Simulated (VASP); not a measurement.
# Ba7Ti8O24 (a cell with a defect) in VASP: single point with LDA

Aim: the single point of Ba7Ti8O24 (a cell with a defect) with LDA.

All numbers are computed with VASP 6.6.1; they aren't measurements. Logs are shortened: lines on timing, memory, paths and dates and some standing lists are left out, and cuts for length are marked.

### 1 The cell of the first run

The cell holds a defect, 39 atoms: a = 7.968 Å, b = 8.037 Å, c = 8.037 Å, α = 89.82°, β = 90.00°, γ = 90.00°.

### 2 Single point, LDA

INCAR reads:

```
PREC = Accurate ; ENCUT = 520
EDIFF = 1E-6 ; ISMEAR = -1
SIGMA = 0.05 ; LREAL = Auto
LASPH = T ; NELM = 60
ALGO = Normal ; ISIF = 2
LWAVE = F ; LCHARG = F
GGA = CA ; NBANDS = 180
```

KPOINTS reads:

```
Automatic mesh
0
Gamma
  2 2 2
```

POSCAR reads:

```
Ba7Ti8O24
1.0
    7.9682000000      0.0000000000      0.0000000000
    0.0000000000      5.6741000000      5.6916000000
    0.0000000000     -5.6741000000      5.6916000000
Ba Ti O
7 8 24
Direct
    0.0000000000      0.0041656457      0.0045440317
    0.0000000000      0.0038309966      0.5038309966
    0.5000000000      0.5044702720      0.0044702720
    0.0000000000      0.5045440317      0.5041656457
    0.5000000000      0.0034791175      0.0032225130
    0.5000000000      0.0040299740      0.5040299740
    0.5000000000      0.5032225130      0.5034791175
    0.2455838207      0.2663752247      0.2560061794
    0.2451185964      0.2655065359      0.7655065359
    0.2461389021      0.7579549687      0.2579549687
    0.2455838207      0.7560061794      0.7663752247
    0.7544161793      0.2663752247      0.2560061794
    0.7548814036      0.2655065359      0.7655065359
    0.7538610979      0.7579549687      0.2579549687
    0.7544161793      0.7560061794      0.7663752247
    0.0000000000      0.2417882032      0.2502753642
    0.2493448960      0.2465675394      0.4889895975
    0.2549363721      0.4924620507      0.2512611554
    0.0000000000      0.2427142631      0.7427142631
    0.2545377877      0.2425303235      0.9925201017
    0.2545377877      0.4925201017      0.7425303235
    0.0000000000      0.7503398869      0.2503398869
    0.2496888883      0.7456140197      0.4890135016
    0.2496888883      0.9890135016      0.2456140197
    0.0000000000      0.7502753642      0.7417882032
    0.2549363721      0.7512611554      0.9924620507
    0.2493448960      0.9889895975      0.7465675394
    0.5000000000      0.2459425234      0.2450320707
    0.7506551040      0.2465675394      0.4889895975
    0.7450636279      0.4924620507      0.2512611554
    0.5000000000      0.2459930424      0.7459930424
    0.7454622123      0.2425303235      0.9925201017
    0.7454622123      0.4925201017      0.7425303235
    0.5000000000      0.7454495221      0.2454495221
    0.7503111117      0.7456140197      0.4890135016
    0.7503111117      0.9890135016      0.2456140197
    0.5000000000      0.7450320707      0.7459425234
    0.7450636279      0.7512611554      0.9924620507
    0.7506551040      0.9889895975      0.7465675394
```

Potentials or basis: VASP PAW LDA potentials, release 64 (Ba_sv, Ti_sv, O).

On the command line:

```sh
cat potpaw_LDA.64/Ba_sv/POTCAR potpaw_LDA.64/Ti_sv/POTCAR potpaw_LDA.64/O/POTCAR > POTCAR
mpirun -np 1 vasp_std > vasp.out
```

OUTCAR:

```text
PREC = Accurate
   ENCUT = 520
   EDIFF = 1E-6
   ISMEAR = -1
   LREAL = Auto
   LASPH = T
   NELM = 60
   ISIF = 2
   GGA = CA

 ion  position               nearest neighbor table
   1  0.000  0.004  0.005-  16 2.75  24 2.78  36 2.78  32 2.79  20 2.79  22 2.84  19 2.84  27 2.87
                            39 2.87  38 2.88  26 2.88  25 2.94  11 3.39  15 3.39  14 3.45  10 3.45
   2  0.000  0.004  0.504-  19 2.72  17 2.79  27 2.79  29 2.79  39 2.79  25 2.79  16 2.79  23 2.88
                            35 2.88  36 2.88  24 2.88  22 2.89  10 3.42  14 3.42  11 3.50  12 3.50
   3  0.500  0.504  0.004-  34 2.74  26 2.78  30 2.78  18 2.78  38 2.78  37 2.83  28 2.83  33 2.88
                            21 2.88  20 2.88  32 2.88  31 2.94   9 3.39  13 3.39  11 3.44  12 3.44
   4  0.000  0.505  0.504-  25 2.75  23 2.78  35 2.78  33 2.79  21 2.79  22 2.84  19 2.84  17 2.87
                            29 2.87  18 2.88  30 2.88  16 2.94   8 3.39  12 3.39  10 3.45  14 3.45
   5  0.500  0.003  0.003-  20 2.74  32 2.74  28 2.76  24 2.79  36 2.79  26 2.82  38 2.82  31 2.84
                            34 2.84  27 2.87  39 2.87  37 2.94  11 3.42  15 3.42  14 3.49  10 3.49
   6  0.500  0.004  0.504-  31 2.75  27 2.79  29 2.79  17 2.79  39 2.79  37 2.84  28 2.84  35 2.88
                            36 2.88  23 2.88  24 2.88  34 2.94  10 3.46  14 3.46  11 3.54  12 3.54
   7  0.500  0.503  0.503-  21 2.74  33 2.74  37 2.76  35 2.79  23 2.79  30 2.82  18 2.82  31 2.84
                            34 2.84  17 2.87  29 2.87  28 2.94   8 3.42  12 3.42  10 3.49  14 3.49
   8  0.246  0.266  0.256-  18 1.82  17 1.88  16 1.97  28 2.04  20 2.13  24 2.23   4 3.39   7 3.42
                             3 3.44   2 3.50   1 3.52   6 3.54   5 3.57
   9  0.245  0.266  0.766-  20 1.83  21 1.83  19 1.97  31 2.04  27 2.23  17 2.23   3 3.39   1 3.45
[... 23 lines left out ...]
  26  0.255  0.751  0.992-  11 1.82  10 2.14   3 2.78   5 2.82   1 2.88
  27  0.249  0.989  0.747-  11 1.88   9 2.23   2 2.79   6 2.79   5 2.87   1 2.87
  28  0.500  0.246  0.245-   8 2.04  12 2.04   5 2.76   3 2.83   6 2.84   7 2.94
  29  0.751  0.247  0.489-  12 1.88  13 2.23   2 2.79   6 2.79   7 2.87   4 2.87
  30  0.745  0.492  0.251-  12 1.82  14 2.14   3 2.78   7 2.82   4 2.88
  31  0.500  0.246  0.746-   9 2.04  13 2.04   6 2.75   5 2.84   7 2.84   3 2.94
  32  0.745  0.243  0.993-  13 1.83  12 2.13   5 2.74   1 2.79   3 2.88
  33  0.745  0.493  0.743-  13 1.83  15 2.13   7 2.74   4 2.79   3 2.88
  34  0.500  0.745  0.245-  10 2.03  14 2.03   3 2.74   5 2.84   7 2.84   6 2.94
  35  0.750  0.746  0.489-  14 1.86  15 2.23   4 2.78   7 2.79   2 2.88   6 2.88
  36  0.750  0.989  0.246-  14 1.86  12 2.23   1 2.78   5 2.79   2 2.88   6 2.88
  37  0.500  0.745  0.746-  11 2.04  15 2.04   7 2.76   3 2.83   6 2.84   5 2.94
  38  0.745  0.751  0.992-  15 1.82  14 2.14   3 2.78   5 2.82   1 2.88
  39  0.751  0.989  0.747-  15 1.88  13 2.23   2 2.79   6 2.79   5 2.87   1 2.87

  LATTYP: Found a base centered orthorhombic cell.
 ALAT       =    11.3482000000
 B/A-ratio  =     1.0030841896
 C/A-ratio  =     0.7021554079

  Lattice vectors:

 A1 = (   0.0000000000,   5.6741000000,  -5.6916000000)
 A2 = (   0.0000000000,   5.6741000000,   5.6916000000)
 A3 = (   7.9682000000,   0.0000000000,   0.0000000000)

Analysis of symmetry for initial positions (statically):
=====================================================================
 Subroutine PRICEL returns:
 Original cell was already a primitive cell.

 Routine SETGRP: Setting up the symmetry group for a
 base centered orthorhombic supercell.

 Subroutine GETGRP returns: Found  4 space group operations
 (whereof  2 operations were pure point group operations)
 out of a pool of  8 trial point group operations.

The static configuration has the point symmetry C_1h.
 The point group associated with its full space group is C_2v.

Analysis of symmetry for dynamics (positions and initial velocities):
=====================================================================
 Subroutine PRICEL returns:
 Original cell was already a primitive cell.

 Routine SETGRP: Setting up the symmetry group for a
 base centered orthorhombic supercell.

 Subroutine GETGRP returns: Found  4 space group operations
 (whereof  2 operations were pure point group operations)
 out of a pool of  8 trial point group operations.

The dynamic configuration has the point symmetry C_1h.
 The point group associated with its full space group is C_2v.

 Subroutine INISYM returns: Found  4 space group operations
 (whereof  2 operations are pure point group operations),
 and found     1 'primitive' translations

----------------------------------------------------------------------------------------

                                     Primitive cell
[... 95 lines left out ...]

 KPOINTS: Automatic mesh

Automatic generation of k-mesh.
 Grid dimensions read from file:
 generate k-points for:    2    2    2

 Generating k-lattice:

  Cartesian coordinates                     Fractional coordinates (reciprocal lattice)
     0.062749429  0.000000000  0.000000000     0.500000000  0.000000000  0.000000000
     0.000000000  0.044059851  0.043924380     0.000000000  0.500000000  0.000000000
     0.000000000 -0.044059851  0.043924380     0.000000000  0.000000000  0.500000000

  Length of vectors
     0.062749429  0.062214320  0.062214320

  Shift w.r.t. Gamma in fractional coordinates (k-lattice)
     0.000000000  0.000000000  0.000000000

 Subroutine IBZKPT returns following result:
 ===========================================

 Found      6 irreducible k-points:

 Following reciprocal coordinates:
            Coordinates               Weight
  0.000000  0.000000  0.000000      1.000000
  0.500000  0.000000  0.000000      1.000000
  0.000000  0.500000  0.000000      2.000000
  0.500000  0.500000  0.000000      2.000000
  0.000000  0.500000  0.500000      1.000000
  0.500000  0.500000  0.500000      1.000000
   k-points           NKPTS =      6   k-points in BZ     NKDIM =      6   number of bands    NBANDS=    180
   number of dos      NEDOS =    301   number of ions     NIONS =     39
   total plane-waves  NPLWV = 216000
   dimension x,y,z NGX =    60 NGY =   60 NGZ =   60
   dimension x,y,z NGXF=   120 NGYF=  120 NGZF=  120
   ions per type =               7   8  24
   NGX,Y,Z   is equivalent  to a cutoff of  12.52, 12.41, 12.41 a.u.
   NGXF,Y,Z  is equivalent  to a cutoff of  25.04, 24.82, 24.82 a.u.
 SYSTEM =  unknown system
   PREC   = accura    normal or accurate (medium, high low for compatibility)
   ISTART =      0    job   : 0-new  1-cont  2-samecut
   ICHARG =      2    charge: 1-file 2-atom 10-const
   ISPIN  =      1    spin polarized calculation?
   LNONCOLLINEAR =      F non collinear calculations
   LSORBIT =      F    spin-orbit coupling
   LASPH  =      T    aspherical Exc in radial PAW
   ENCUT  =  520.0 eV  38.22 Ry    6.18 a.u.  14.82 14.94 14.94*2*pi/ulx,y,z
   NELM   =     60;   NELMIN=  2; NELMDL= -5     # of ELM steps
   EDIFF  = 0.1E-05   stopping-criterion for ELM
   LREAL  =      T    real-space projection
   EDIFFG = 0.1E-04   stopping-criterion for IOM
   NSW    =      0    number of steps for IOM
[... 5 lines left out ...]
   TEBEG  =    0.0;   TEEND  =   0.0 temperature during run
   PSTRESS=    0.0 pullay stress
   NELECT =     310.0000    total number of electrons
   NUPDOWN=      -1.0000    fix difference up-down
   EMIN   =  10.00;   EMAX   =-10.00  energy-range for DOS
   EFERMI =   0.00;   METHOD = LEGACY
   ISMEAR =    -1;   SIGMA  =   0.05  broadening in eV -4-tet -1-fermi 0-gaus
   EFERMI_NEDOS =   21; number of points for ismear=-14 and -15
   IALGO  =     38    algorithm
   IMIX   =      4    mixing-type and parameters
     AMIX     =   0.40;   BMIX     =  1.00
     AMIX_MAG =   1.60;   BMIX_MAG =  1.00
  volume/ion in A,a.u.               =      13.20        89.05
  Fermi-wavevector in a.u.,A,eV,Ry     =   1.382573  2.612685 26.007662  1.911509
  Thomas-Fermi vector in A             =   2.507252
   LORBIT       =      0    0 simple, 1 ext, 2 COOP (PROOUT), +10 PAW based schemes
   GGA     = CA    functional components
   LHFCALC =     F    Hartree Fock is set to
   AEXX    =    0.0000 exact exchange contribution
   IVDW    =     0    specifies the selected vdW correction
   LEPSILON=     F    determine dielectric tensor
   LRPA    =     F    only Hartree local field effects (RPA)
 non-spin polarized calculation
  energy-cutoff  :      520.00
  volume of cell :      514.66
 maximum number of plane-waves:     13884
 NGX is ok and might be reduce to    60
   NGX = 29   NGY = 29   NGZ = 29

 number of electron     309.9999978 magnetization

 Free energy of the ion-electron system (eV)
  ---------------------------------------------------
  ext. energy  EPLUGINS =         0.00000000
  ---------------------------------------------------
  free energy    TOTEN  =      -341.38082068 eV

  energy without entropy =     -341.29685350  energy(sigma->0) =     -341.33883709

 E-fermi :   2.7938     XC(G=0): -11.3888

 val. band max:        2.7870358963   @ k =   0.5000   0.0000   0.0000
 cond. band min:       2.8103115127   @ k =   0.0000   0.0000   0.0000
 fundamental gap:      0.0232756164
 Fermi energy:         2.7938353265

 k-point     1 :       0.0000    0.0000    0.0000
  band No.  band energies     occupation
      1     -52.6954      2.00000
      2     -52.6942      2.00000
      3     -52.6718      2.00000
      4     -52.6706      2.00000
      5     -52.6701      2.00000
      6     -52.6697      2.00000
[... 1009 lines left out ...]
    166       6.2955      0.00000
    167       6.3147      0.00000
 [bands above 167 left out]

------------------------ aborting loop because EDIFF is reached ----------------------------------------

  FORCE on cell =-STRESS in cart. coord.  units (eV):
  Direction    XX          YY          ZZ          XY          YZ          ZX
  --------------------------------------------------------------------------------------
  -------------------------------------------------------------------------------------
  Total      -22.4974616    -14.5752642    -13.9861579      0.0000000      0.0000000      0.0000000
  in kB      -70.0361918    -45.3738301    -43.5399004      0.0000000      0.0000000      0.0000000
  external PRESSURE =     -52.9833074 kB  Pullay stress =       0.0000000 kB

 VOLUME and BASIS-vectors are now :
 -----------------------------------------------------------------------------
  energy-cutoff  :      520.00
  volume of cell :      514.66
      direct lattice vectors                 reciprocal lattice vectors
     7.968200000  0.000000000  0.000000000     0.125498858  0.000000000  0.000000000
     0.000000000  5.674100000  5.691600000     0.000000000  0.088119702  0.087848760
     0.000000000 -5.674100000  5.691600000     0.000000000 -0.088119702  0.087848760

 POSITION                                       TOTAL-FORCE (eV/Angst)
 -----------------------------------------------------------------------------------
      0.00000     -0.00215      0.04957         0.000000      0.005947     -0.048433
      0.00000     -2.83705      2.88941         0.000000     -0.000000     -0.046525
      3.98410      2.83705      2.89669         0.000000     -0.000000     -0.048005
      0.00000      0.00215      5.74117         0.000000     -0.005947     -0.048433
      3.98410      0.00146      0.03814         0.000000     -0.001630     -0.045631
      3.98410     -2.83705      2.89167         0.000000     -0.000000     -0.045700
[... 31 lines left out ...]
      5.93682     -1.36860      9.92457         0.034614     -0.094988      0.071534
      5.98137      1.37553      9.87810        -0.010595      0.045595      0.057383
 -----------------------------------------------------------------------------------
    total drift:                                0.000000      0.000003     -0.000009

  FREE ENERGIE OF THE ION-ELECTRON SYSTEM (eV)
  ---------------------------------------------------
  free  energy   TOTEN  =      -341.3808206759 eV

  energy  without entropy=     -341.2968535047  energy(sigma->0) =     -341.33883709
```

Wall time 17 min (1 thread of Intel Xeon Platinum 8259CL at 2.50GHz (Skylake/Cascade Lake), shared host); peak memory 0.6 GiB.

What came out:

| Item | Value |
| --- | --- |
| Free energy | -341.3808 eV |
| Pressure | -5.3 GPa |
| Largest force | 0.155 eV/Å |
| Band gap on the k mesh | zero (bands 155 and 156 overlap by 0.47 eV) |

Forces on the atoms (eV/Å):
```
Ba   0.000  0.006 -0.048
Ba   0.000  0.000 -0.047
Ba   0.000  0.000 -0.048
Ba   0.000 -0.006 -0.048
Ba   0.000 -0.002 -0.046
Ba   0.000  0.000 -0.046
Ba   0.000  0.002 -0.046
Ti   0.001 -0.010 -0.124
Ti   0.000  0.000 -0.107
Ti  -0.007  0.000 -0.155
Ti   0.001  0.010 -0.124
Ti  -0.001 -0.010 -0.124
Ti   0.000  0.000 -0.107
Ti   0.007  0.000 -0.155
Ti  -0.001  0.010 -0.124
O    0.000  0.029  0.030
O    0.011 -0.046  0.057
O   -0.035  0.095  0.072
O    0.000  0.000  0.042
O   -0.021 -0.034  0.090
O   -0.021  0.034  0.090
O    0.000  0.000 -0.014
O    0.014 -0.055  0.070
O    0.014  0.055  0.070
O    0.000 -0.029  0.030
O   -0.035 -0.095  0.072
O    0.011  0.046  0.057
O    0.000  0.000  0.024
O   -0.011 -0.046  0.057
O    0.035  0.095  0.072
O    0.000  0.000  0.034
O    0.021 -0.034  0.090
O    0.021  0.034  0.090
O    0.000  0.000  0.024
O   -0.014 -0.055  0.070
O   -0.014  0.055  0.070
O    0.000  0.000  0.024
O    0.035 -0.095  0.072
O   -0.011  0.046  0.057
```

Levels at points of the mesh, in eV from the Fermi level:
| k point | band 152 | band 153 | band 154 | band 155 | band 156 | band 157 | band 158 | band 159 | band 160 | band 161 |
| --- | --- | --- | --- | --- | --- | --- | --- | --- | --- | --- |
| (0.00, 0.00, 0.00) | 0.02 | 0.02 | 0.05 | 0.10 | 0.12 | 2.38 | 2.53 | 2.54 | 2.60 | 2.72 |
| (0.50, 0.00, 0.00) | -0.35 | -0.33 | -0.31 | -0.02 | -0.01 | 2.67 | 2.75 | 3.01 | 3.02 | 3.09 |
| (0.00, 0.50, 0.00) | -0.38 | -0.36 | -0.35 | 0.06 | 0.08 | 2.48 | 2.54 | 3.10 | 3.13 | 3.16 |
| (0.50, 0.50, 0.00) | -0.39 | -0.39 | -0.38 | -0.36 | -0.28 | 2.97 | 2.99 | 3.07 | 3.12 | 3.20 |
| (0.00, 0.50, 0.50) | -0.39 | -0.38 | -0.37 | -0.33 | -0.31 | 3.04 | 3.05 | 3.14 | 3.16 | 3.31 |
| (0.50, 0.50, 0.50) | -0.45 | -0.44 | -0.39 | -0.39 | -0.37 | 3.31 | 3.32 | 3.35 | 3.36 | 3.37 |

Caveat: the k points lie up to 0.39 Å⁻¹ apart; spin-orbit coupling is left out, which moves the levels of the heavy elements; semilocal functionals often make such compounds metallic where correlation or magnetic order opens a gap, which also shifts bond lengths.

The gap in the log of VASP goes by the Fermi energy; the results here count the filled bands.